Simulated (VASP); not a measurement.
# Li (Im-3m) in VASP: a series of runs, part 2 of 2

VASP 6.6.1. The steps go on from the part before.

### Step 3. Single point, PBEsol

The input, INCAR:

```
PREC     = Accurate       # precision mode
ENCUT    = 750            # plane-wave cutoff, eV
EDIFF    = 1E-6           # SCF threshold, eV
ISMEAR   = -1             # smearing method
SIGMA    = 0.05           # smearing width, eV
LREAL    = F              # projectors in reciprocal space
LASPH    = T              # aspherical terms in the spheres
NELM     = 120            # most SCF steps
ALGO     = Normal         # electronic algorithm
ISIF     = 2              # what is computed and relaxed
LWAVE    = F              # write WAVECAR
LCHARG   = F              # write CHGCAR
GGA      = PS             # functional
NBANDS   = 10             # bands
GGA_COMPAT= F
```

The input, KPOINTS:

```
Automatic mesh
0
Gamma
  6 6 6
```

The input, POSCAR:

```
Li
1.0
    3.4281908988      0.0000000000      0.0000000000
    0.0000000000      3.4281908988      0.0000000000
    0.0000000000      0.0000000000      3.4281908988
Li
2
Direct
    0.0000000000      0.0000000000      0.0000000000
    0.5000000000      0.5000000000      0.5000000000
```

Potentials or basis: VASP PAW PBE potentials, release 64 (Li_sv).

Started as:

```bash
$ cat potpaw_PBE.64/Li_sv/POTCAR > POTCAR
$ mpirun -np 1 vasp_std > vasp.out
```

OUTCAR:

```text
PREC = Accurate
   ENCUT = 750
   EDIFF = 1E-6
   ISMEAR = -1
   LREAL = F
   LASPH = T
   NELM = 120
   ISIF = 2
   GGA = PS

 ion  position               nearest neighbor table
   1  0.000  0.000  0.000-
   2  0.500  0.500  0.500-

  LATTYP: Found a simple cubic cell.
 ALAT       =     3.4281908988

  Lattice vectors:

 A1 = (   3.4281908988,   0.0000000000,   0.0000000000)
 A2 = (   0.0000000000,   3.4281908988,   0.0000000000)
 A3 = (   0.0000000000,   0.0000000000,   3.4281908988)

Analysis of symmetry for initial positions (statically):
=====================================================================
 Subroutine PRICEL returns following result:

  LATTYP: Found a body centered cubic cell.
 ALAT       =     3.4281908988

  Lattice vectors:

 A1 = (   1.7140954494,   1.7140954494,  -1.7140954494)
 A2 = (  -1.7140954494,   1.7140954494,   1.7140954494)
 A3 = (   1.7140954494,  -1.7140954494,   1.7140954494)
[... 178 lines left out ...]
 cond. band min:       0.6723626130   @ k =   0.5000   0.3333   0.1667
 fundamental gap:      0.2958236346
 Fermi energy:         0.6235926180

 k-point     1 :       0.0000    0.0000    0.0000
  band No.  band energies     occupation
      1     -45.2494      2.00000
      2     -45.2141      2.00000
      3      -2.9318      2.00000
      4       6.1909      0.00000
      5       6.1909      0.00000
      6       6.1909      0.00000
      7       8.4364      0.00000
      8       8.4364      0.00000
      9      14.7463      0.00000
     10      15.3390      0.00000
[... 235 lines left out ...]
 k-point    20 :       0.5000    0.5000    0.5000
  band No.  band energies     occupation
      1     -45.2268      2.00000
      2     -45.2268      2.00000
      3       4.0371      0.00000
      4       4.0371      0.00000
      5       4.0371      0.00000
      6       4.0371      0.00000
      7       4.0371      0.00000
      8       4.0371      0.00000
      9       9.1487      0.00000
     10       9.1487      0.00000

------------------------ aborting loop because EDIFF is reached ----------------------------------------

  FORCE on cell =-STRESS in cart. coord.  units (eV):
  Direction    XX          YY          ZZ          XY          YZ          ZX
  --------------------------------------------------------------------------------------
  -------------------------------------------------------------------------------------
  Total       -0.0180296     -0.0180296     -0.0180296      0.0000000      0.0000000     -0.0000000
  in kB       -0.7169717     -0.7169717     -0.7169717      0.0000000      0.0000000     -0.0000000
  external PRESSURE =      -0.7169717 kB  Pullay stress =       0.0000000 kB

 VOLUME and BASIS-vectors are now :
 -----------------------------------------------------------------------------
  energy-cutoff  :      750.00
  volume of cell :       40.29
      direct lattice vectors                 reciprocal lattice vectors
     3.428190899  0.000000000  0.000000000     0.291699042  0.000000000  0.000000000
     0.000000000  3.428190899  0.000000000     0.000000000  0.291699042  0.000000000
     0.000000000  0.000000000  3.428190899     0.000000000  0.000000000  0.291699042

 POSITION                                       TOTAL-FORCE (eV/Angst)
 -----------------------------------------------------------------------------------
      0.00000      0.00000      0.00000        -0.000000     -0.000000     -0.000000
      1.71410      1.71410      1.71410         0.000000      0.000000      0.000000
 -----------------------------------------------------------------------------------
    total drift:                                0.000000      0.000000     -0.000000

  FREE ENERGIE OF THE ION-ELECTRON SYSTEM (eV)
  ---------------------------------------------------
  free  energy   TOTEN  =        -3.9421404041 eV

  energy  without entropy=       -3.9285217157  energy(sigma->0) =       -3.93533106
```

OSZICAR:

```text
N       E                     dE             d eps       ncg     rms          rms(c)
DAV:   1     0.132826129795E+02    0.13283E+02   -0.28141E+03   400   0.678E+02
DAV:   2    -0.210648988232E+01   -0.15389E+02   -0.15069E+02   504   0.119E+02
DAV:   3    -0.383739014140E+01   -0.17309E+01   -0.17219E+01   606   0.270E+01
DAV:   4    -0.394531309559E+01   -0.10792E+00   -0.10769E+00   540   0.587E+00
DAV:   5    -0.394676421519E+01   -0.14511E-02   -0.14511E-02   518   0.812E-01    0.517E-01
DAV:   6    -0.394365882194E+01    0.31054E-02   -0.12849E-03   652   0.197E-01    0.288E-01
DAV:   7    -0.394210488910E+01    0.15539E-02   -0.28514E-03   610   0.285E-01    0.376E-02
DAV:   8    -0.394214038269E+01   -0.35494E-04   -0.33302E-04   512   0.114E-01    0.566E-03
DAV:   9    -0.394214040411E+01   -0.21416E-07   -0.33547E-06   570   0.164E-02
   1 F= -.39421404E+01 E0= -.39353311E+01  d E =-.136187E-01
```

Run time: 4.8 s. Hardware: 1 thread of Intel Xeon 8481C, shared host; peak memory 0.16 GiB.

Results:

- Free energy: -3.9421 eV
- Pressure: -0.1 GPa
- Band gap on the k mesh: zero (bands 3 and 4 overlap by 4.55 eV)

Caveat: the PAW data sets were made with another functional, which shifts forces and pressure a little.

The gap in the log of VASP goes by the Fermi energy; the results here count the filled bands.